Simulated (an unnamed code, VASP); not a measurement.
One calculation of K2H, two programs

Contents of INCAR:

```
SYSTEM = K2H
PREC = Accurate
ENCUT = 520
EDIFF = 1E-7
ISMEAR = 0
SIGMA = 0.1
LREAL = .FALSE.
LASPH = .TRUE.
NELM = 80
ALGO = Normal
ISIF = 2
LWAVE = .FALSE.
LCHARG = .TRUE.
GGA = PE
LELF = .TRUE.
LVHAR = .TRUE.
NBANDS = 28
```

Contents of KPOINTS:

```
Automatic mesh
0
G
  4 4 4
  0 0 0
```

Contents of POSCAR:

```
K2H
1.0
   -3.6424246807      3.6424246807      3.0319585192
    3.6424246807     -3.6424246807      3.0319585192
    3.6424246807      3.6424246807     -3.0319585192
K H
4 2
Direct
    0.6670000000      0.1670000000      0.8340000000
    0.1670000000      0.3330000000      0.5000000000
    0.3330000000      0.8330000000      0.1660000000
    0.8330000000      0.6670000000      0.5000000000
    0.2500000000      0.2500000000      0.0000000000
    0.7500000000      0.7500000000      0.0000000000
```

Input for the unnamed code:

```yaml
crystal:
  lattice:
    - [-3.6424246807, 3.6424246807, 3.0319585192]
    - [3.6424246807, -3.6424246807, 3.0319585192]
    - [3.6424246807, 3.6424246807, -3.0319585192]
  atoms:
    - { symbol: K, position: [0.667, 0.167, 0.834] }
    - { symbol: K, position: [0.167, 0.333, 0.5] }
    - { symbol: K, position: [0.333, 0.833, 0.166] }
    - { symbol: K, position: [0.833, 0.667, 0.5] }
    - { symbol: H, position: [0.25, 0.25, 0.0] }
    - { symbol: H, position: [0.75, 0.75, 0.0] }
basis:
  ecutwfc: 420
kpoints:
  mp_grid: { grid: [4, 4, 4] }
hamiltonian:
  xc: pbe
scf:
  occupations: { method: gaussian, width: 0.1 }
  lower_state_search: "off"
output:
  forces: true
  stress: true
  eigenvalues: true
```

Alike in both runs: task single point; functional PBE; k mesh 4 × 4 × 4; occupations gaussian, width 0.1 eV; no spin polarisation.

```csv
,VASP,unnamed code
version,VASP 6.6.1,unnamed code
potentials or method,"VASP PAW PBE potentials, release 64 (K_sv, H)","scalar-relativistic, plane waves, PAW"
plane-wave cutoff (eV),520,420
valence electrons in the cell,38,38
```

```csv
,VASP,unnamed code,unnamed code less VASP
gap on the k mesh at the Fermi level (eV),none,none,-
pressure (GPa),3.8,3.8,+0.01
"traceless stress, the component that is largest in VASP (GPa)",2.75,2.75,+0.001
rms of the force components (eV/Å),0.348,0.348,+0.0003
```

Atom by atom the forces differ by 0.000 eV/Å (rms over components). A gap of «none» marks a metal or a gap that the smearing closes. The functional is the same, so the differences come from potentials, cutoffs and numerics.

Time and hardware:

|  | unnamed code | VASP |
| --- | --- | --- |
| wall time | 3.2 s | not given |
| run on | 1 thread | 1 core |
| processor | Arm Neoverse V2 | Intel Xeon Platinum 8559C (Emerald Rapids) |
| launch command | `dft run input.yaml --threads 1 --pin off --max-ram 2560MiB --backend cpu --events-out ev --progress --plain --runs-dir out` | `mpirun -np 1 vasp_std > vasp.out` |

Each time is that of a single run on a shared host, so it is rough. A time includes anything else that the run computed. The unnamed code was a development build. These times show the scale of the cost.
